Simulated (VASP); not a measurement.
# Sn (P6_3/mmc) in VASP: relaxation of cell and atoms with r2SCAN

Aim: the relaxation of cell and atoms of Sn with r2SCAN.

Everything below comes from runs of VASP 6.6.1. Logs are shortened: lines on timing, memory, paths and dates and some standing lists are left out, and cuts for length are marked.

## 1. The cell of the first run

The structure is hexagonal, space group P6_3/mmc (No. 194). The conventional cell has a = 3.209 Å, b = 3.209 Å, c = 6.171 Å, α = 90.00°, β = 90.00°, γ = 120.00°. Within 4.2 Å of Sn (site symmetry -6m2) lie 12 Sn at 3.21 to 3.60 Å.

This isn't the form of Sn at room conditions, which is tetragonal (white tin).

## 2. Relaxation of cell and atoms, r2SCAN

POSCAR reads:

```
Sn
1.0
    3.2089932631      0.0000000000      0.0000000000
   -1.6044966315      2.7790696865      0.0000000000
    0.0000000000      0.0000000000      6.1712158026
Sn
2
Direct
    0.3333333333      0.6666666667      0.2500000000
    0.6666666667      0.3333333333      0.7500000000
```

INCAR.step1 reads:

```
SYSTEM = Sn
ALGO     = Normal         ! electronic algorithm
EDIFF    = 1E-4           ! SCF threshold, eV
ENCUT    = 600            ! plane-wave cutoff, eV
GGA      = PE             ! functional
ISMEAR   = 0              ! smearing method
LASPH    = .True.         ! aspherical terms in the spheres
LCHARG   = .False.        ! write CHGCAR
LREAL    = .False.        ! projectors in reciprocal space
LWAVE    = .True.         ! write WAVECAR
NELM     = 60             ! most SCF steps
PREC     = Accurate       ! precision mode
SIGMA    = 0.1            ! smearing width, eV
```

INCAR.step2 reads:

```
SYSTEM = Sn
ALGO     = Normal         ! electronic algorithm
EDIFF    = 1E-7           ! SCF threshold, eV
EDIFFG   = -0.01          ! ionic threshold
ENCUT    = 600            ! plane-wave cutoff, eV
IBRION   = 2              ! ionic algorithm
ISIF     = 3              ! what is computed and relaxed
ISMEAR   = 0              ! smearing method
ISTART   = 1            
LASPH    = .True.         ! aspherical terms in the spheres
LCHARG   = .False.        ! write CHGCAR
LMIXTAU  = .True.       
LREAL    = .False.        ! projectors in reciprocal space
LWAVE    = .False.        ! write WAVECAR
METAGGA  = R2SCAN         ! meta-GGA
NELM     = 60             ! most SCF steps
NSW      = 80             ! ionic steps
PREC     = Accurate       ! precision mode
SIGMA    = 0.1            ! smearing width, eV
```

KPOINTS reads:

```
k-points
0
Gamma
  18 18 8
  0 0 0
```

Potentials or basis: VASP PAW PBE potentials, release 64 (Sn_d).

Started as:

```
> cat potpaw_PBE.64/Sn_d/POTCAR > POTCAR
> cp INCAR.step1 INCAR
> mpirun -np 1 vasp_std > vasp.out
> cp INCAR.step2 INCAR
> mpirun -np 1 vasp_std > vasp.out
```

OUTCAR:

```text
SYSTEM = Sn
   EDIFF = 1E-7
   EDIFFG = -0.01
   ENCUT = 600
   IBRION = 2
   ISIF = 3
   ISMEAR = 0
   ISTART = 1
   LASPH = .True.
   LREAL = .False.
   METAGGA = R2SCAN
   NELM = 60
   NSW = 80
   PREC = Accurate

 ion  position               nearest neighbor table
   1  0.333  0.667  0.250-   2 3.60   2 3.60   2 3.60   2 3.60   2 3.60   2 3.60
   2  0.667  0.333  0.750-   1 3.60   1 3.60   1 3.60   1 3.60   1 3.60   1 3.60

  LATTYP: Found a hexagonal cell.
 ALAT       =     3.2089932631
 C/A-ratio  =     1.9231002675

  Lattice vectors:

 A1 = (   3.2089932631,   0.0000000000,   0.0000000000)
 A2 = (  -1.6044966315,   2.7790696865,   0.0000000000)
 A3 = (   0.0000000000,   0.0000000000,   6.1712158026)

Analysis of symmetry for initial positions (statically):
=====================================================================
 Subroutine PRICEL returns:
 Original cell was already a primitive cell.

 Routine SETGRP: Setting up the symmetry group for a
 hexagonal supercell.

 Subroutine GETGRP returns: Found 24 space group operations
 (whereof 12 operations were pure point group operations)
 out of a pool of 24 trial point group operations.

The static configuration has the point symmetry D_3d.
 The point group associated with its full space group is D_6h.

Analysis of symmetry for dynamics (positions and initial velocities):
=====================================================================
 Subroutine PRICEL returns:
 Original cell was already a primitive cell.

 Routine SETGRP: Setting up the symmetry group for a
 hexagonal supercell.

 Subroutine GETGRP returns: Found 24 space group operations
 (whereof 12 operations were pure point group operations)
 out of a pool of 24 trial point group operations.

The dynamic configuration has the point symmetry D_3d.
 The point group associated with its full space group is D_6h.

 Subroutine INISYM returns: Found 24 space group operations
 (whereof 12 operations are pure point group operations),
 and found     1 'primitive' translations

----------------------------------------------------------------------------------------

                                     Primitive cell

  volume of cell :      55.0350

  direct lattice vectors                    reciprocal lattice vectors
     3.208993263  0.000000000  0.000000000     0.311624213  0.179916323  0.000000000
[... 94 lines left out ...]
   POTIM  = 0.5000    time-step for ionic-motion
   TEBEG  =    0.0;   TEEND  =   0.0 temperature during run
   PSTRESS=    0.0 pullay stress
   NELECT =      28.0000    total number of electrons
   NUPDOWN=      -1.0000    fix difference up-down
   EMIN   =  10.00;   EMAX   =-10.00  energy-range for DOS
   EFERMI =   0.00;   METHOD = LEGACY
   ISMEAR =     0;   SIGMA  =   0.10  broadening in eV -4-tet -1-fermi 0-gaus
   EFERMI_NEDOS =   21; number of points for ismear=-14 and -15
   IALGO  =     38    algorithm
   IMIX   =      4    mixing-type and parameters
     AMIX     =   0.40;   BMIX     =  1.00
     AMIX_MAG =   1.60;   BMIX_MAG =  1.00
  volume/ion in A,a.u.               =      27.52       185.70
  Fermi-wavevector in a.u.,A,eV,Ry     =   1.306917  2.469714 23.239170  1.708031
  Thomas-Fermi vector in A             =   2.437686
   LORBIT       =      0    0 simple, 1 ext, 2 COOP (PROOUT), +10 PAW based schemes
   METAGGA = R2SCAN    functional components
   LHFCALC =     F    Hartree Fock is set to
   AEXX    =    0.0000 exact exchange contribution
   IVDW    =     0    specifies the selected vdW correction
   LEPSILON=     F    determine dielectric tensor
   LRPA    =     F    only Hartree local field effects (RPA)
 conjugate gradient relaxation of ions
 non-spin polarized calculation
 Gauss-broadening in eV      SIGMA  =   0.10
  energy-cutoff  :      600.00
  volume of cell :       55.04
 maximum number of plane-waves:      1858
 NGX is ok and might be reduce to    28
   NGX = 13   NGY = 13   NGZ = 25

--------------------------------------- Ionic step        1  -------------------------------------------

 number of electron      27.9999994 magnetization

 Free energy of the ion-electron system (eV)
  ---------------------------------------------------
  ext. energy  EPLUGINS =         0.00000000
  ---------------------------------------------------
  free energy    TOTEN  =       -48.93380860 eV

  energy without entropy =      -48.92894872  energy(sigma->0) =      -48.93137866

------------------------ aborting loop because EDIFF is reached ----------------------------------------

  FORCE on cell =-STRESS in cart. coord.  units (eV):
  Direction    XX          YY          ZZ          XY          YZ          ZX
  --------------------------------------------------------------------------------------
  -------------------------------------------------------------------------------------
  Total        0.8257273      0.8257273     -1.2208567      0.0000000      0.0000000     -0.0000000
  in kB       24.0385490     24.0385490    -35.5415448      0.0000000      0.0000000     -0.0000000
  external PRESSURE =       4.1785177 kB  Pullay stress =       0.0000000 kB
[... 203 lines left out ...]
--------------------------------------- Ionic step        7  -------------------------------------------

 number of electron      28.0000002 magnetization

 Free energy of the ion-electron system (eV)
  ---------------------------------------------------
  ext. energy  EPLUGINS =         0.00000000
  ---------------------------------------------------
  free energy    TOTEN  =       -49.02946103 eV

  energy without entropy =      -49.02630569  energy(sigma->0) =      -49.02788336

 E-fermi :   8.1070     XC(G=0): -11.3137

 val. band max:        8.1046733746   @ k =   0.1667   0.1667   0.0000
 cond. band min:       8.1176458287   @ k =   0.3333   0.2222   0.0000
 fundamental gap:      0.0129724540
 Fermi energy:         8.1070142013

 k-point     1 :       0.0000    0.0000    0.0000
  band No.  band energies     occupation
      1     -14.1469      2.00000
      2     -14.1361      2.00000
      3     -14.1256      2.00000
      4     -14.1256      2.00000
      5     -14.1156      2.00000
      6     -14.1156      2.00000
[... 481 lines left out ...]
      5     -14.0577      2.00000
      6     -14.0394      2.00000
[... 10 lines left out ...]
     17      10.0590      0.00000
     18      12.7851      0.00000

 [... further k-points ...]

------------------------ aborting loop because EDIFF is reached ----------------------------------------

  FORCE on cell =-STRESS in cart. coord.  units (eV):
  Direction    XX          YY          ZZ          XY          YZ          ZX
  --------------------------------------------------------------------------------------
  -------------------------------------------------------------------------------------
  Total        0.0048925      0.0048925     -0.0016669      0.0000000     -0.0000000      0.0000000
  in kB        0.1450786      0.1450786     -0.0494303      0.0000000     -0.0000000      0.0000000
  external PRESSURE =       0.0802423 kB  Pullay stress =       0.0000000 kB
[... 17 lines left out ...]
  FREE ENERGIE OF THE ION-ELECTRON SYSTEM (eV)
  ---------------------------------------------------
  free  energy   TOTEN  =       -49.0294610283 eV

  energy  without entropy=      -49.0263056865  energy(sigma->0) =      -49.02788336

 reached required accuracy - stopping structural energy minimisation
```

OUTCAR.step1:

```text
SYSTEM = Sn
   EDIFF = 1E-4
   ENCUT = 600
   GGA = PE
   ISMEAR = 0
   LASPH = .True.
   LREAL = .False.
[... 728 lines left out ...]
     -0.00000      1.85271      1.54280        -0.000000      0.000000      0.000000
      1.60450      0.92636      4.62841         0.000000     -0.000000      0.000000
 -----------------------------------------------------------------------------------
    total drift:                                0.000000     -0.000000      0.000000

  FREE ENERGIE OF THE ION-ELECTRON SYSTEM (eV)
  ---------------------------------------------------
  free  energy   TOTEN  =        -7.4683405570 eV

  energy  without entropy=       -7.4629106395  energy(sigma->0) =       -7.46562560
```

OSZICAR.step1:

```text
N       E                     dE             d eps       ncg     rms          rms(c)
DAV:   1     0.208582168470E+03    0.20858E+03   -0.16644E+04  6660   0.267E+03
DAV:   2     0.110900723411E+02   -0.19749E+03   -0.19522E+03  6680   0.464E+02
DAV:   3    -0.692349727867E+01   -0.18014E+02   -0.17694E+02  7608   0.142E+02
DAV:   4    -0.747908830355E+01   -0.55559E+00   -0.55283E+00  7640   0.267E+01
DAV:   5    -0.749723833562E+01   -0.18150E-01   -0.18149E-01  8442   0.466E+00    0.194E+00
DAV:   6    -0.747612534168E+01    0.21113E-01   -0.31801E-02  8468   0.261E+00    0.107E+00
DAV:   7    -0.746853140160E+01    0.75939E-02   -0.20437E-02  8550   0.202E+00    0.126E-01
DAV:   8    -0.746833309227E+01    0.19831E-03   -0.18876E-03  7242   0.657E-01    0.218E-02
DAV:   9    -0.746834055702E+01   -0.74647E-05   -0.38038E-05  3636   0.810E-02
   1 F= -.74683406E+01 E0= -.74656256E+01  d E =-.542992E-02
```

It took 1.9 h on 1 thread of Oxide Virtual Turin-like, shared host; peak memory 0.32 GiB.

Results:

- Free energy: -49.0295 eV
- Relaxed volume: 27.02 Å³/atom
- Relaxed cell: a = 3.321 Å, b = 3.321 Å, c = 5.658 Å, α = 90.00°, β = 90.00°, γ = 120.00°
- Space group after relaxing (to 0.1 Å): P6_3/mmc (No. 194)
- Energy gained by relaxing: 47.8 meV/atom
- Ionic steps: 7
- Pressure after relaxing: 0.0 GPa
- Band gap on the k mesh: zero (bands 14 and 15 overlap by 9.26 eV)

Step by step:
| step | energy change (eV) | largest force (eV/Å) | pressure (GPa) | volume (Å³) |
| --- | --- | --- | --- | --- |
| 1 | 0.0000 | 0.0000 | 0.42 | 55.04 |
| 2 | -0.0527 | 0.0000 | -0.67 | 55.56 |
| 3 | -0.0826 | 0.0000 | -1.88 | 56.16 |
| 4 | -0.0830 | 0.0000 | -1.71 | 56.06 |
| 5 | -0.0920 | 0.0000 | 0.65 | 53.36 |
| 6 | -0.0952 | 0.0000 | -0.21 | 54.22 |
| 7 | -0.0957 | 0.0000 | 0.01 | 54.03 |

Final structure:
```xyz
2
Lattice="3.3205 0.0000 0.0000 -1.6603 2.8757 0.0000 0.0000 0.0000 5.6584" Properties=species:S:1:pos:R:3 pbc="T T T"
Sn    0.0000    1.9171    1.4146
Sn    1.6603    0.9586    4.2438
```

Levels at points of the mesh, in eV from the Fermi level:
```csv
k point,band 12,band 13,band 14,band 15,band 16,band 17
"(0.00, 0.00, 0.00)",-7.50,-4.99,6.69,6.69,7.52,8.45
"(0.50, 0.00, 0.00)",-6.10,-2.61,-1.90,-0.83,1.39,2.60
"(0.00, 0.00, 0.50)",-10.44,0.52,0.52,7.59,7.59,7.59
"(0.50, 0.00, 0.50)",-6.13,-4.33,-4.33,3.77,3.77,3.93
```

Caveat: the PAW data sets were made with another functional, which shifts forces and pressure a little; spin-orbit coupling is left out, which moves the levels of the heavy elements.
